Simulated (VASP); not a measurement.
Input of a VASP 6.6.1 run:

Contents of INCAR:

```
SYSTEM = ZrMo59S119
PREC     = Accurate       ! precision mode
ENCUT    = 400            ! plane-wave cutoff, eV
EDIFF    = 1E-6           ! SCF threshold, eV
ISMEAR   = -1             ! smearing method
SIGMA    = 0.01           ! smearing width, eV
LREAL    = Auto         
LASPH    = .TRUE.         ! aspherical terms in the spheres
NELM     = 120            ! most SCF steps
ALGO     = Normal         ! electronic algorithm
ISIF     = 2              ! what is computed and relaxed
LWAVE    = .FALSE.        ! write WAVECAR
LCHARG   = .FALSE.        ! write CHGCAR
GGA      = PE             ! functional
NBANDS   = 871            ! bands
GGA_COMPAT= .FALSE.      
LUSENCCL = .FALSE.
```

Contents of KPOINTS:

```
regular mesh
0
G
  1 1 1
  0 0 0
```

POSCAR

```
ZrMo59S119
1.0
   15.6116446600      0.0000001400      0.0000000000
   -0.0000001500     16.2240970400      0.0000000000
    0.0000000000      0.0000000000     12.0827026900
Mo S Zr
59 119 1
Direct
   -0.0007751244      0.2217021380      0.2507532526
    0.1000780534      0.0543665379      0.2507544113
   -0.0002450724      0.1111554619      0.7507159807
    0.0994671654      0.2777268266      0.7506990971
   -0.0005032088      0.5555949264      0.2507326447
    0.0973182577      0.3874421468      0.2506382949
[... 171 lines left out ...]
    0.9027692757      0.9452556180      0.1200817431
    0.6083233567      0.5509710582      0.2438481750
```

Potentials or basis: VASP PAW PBE potentials, release 64 (Mo_sv, S, Zr_sv).

Run with:

```console
$ cat potpaw_PBE.64/Mo_sv/POTCAR potpaw_PBE.64/S/POTCAR potpaw_PBE.64/Zr_sv/POTCAR > POTCAR
$ mpirun -np 1 vasp_gam > vasp.out
```

(1) Predict the largest force.

(2) Estimate the pressure.

Results:

(1) 2.511 eV/Å.

(2) 6.7 GPa.

Caveat: the k points lie up to 0.52 Å⁻¹ apart.

Timing: the PBE single point behind this (179 atoms in its input) took 5.3 min of wall time on one NVIDIA H100 GPU, with one MPI rank of AMD EPYC 7R13 (Zen 3). The host and GPU were shared with other jobs, which can slow a run.
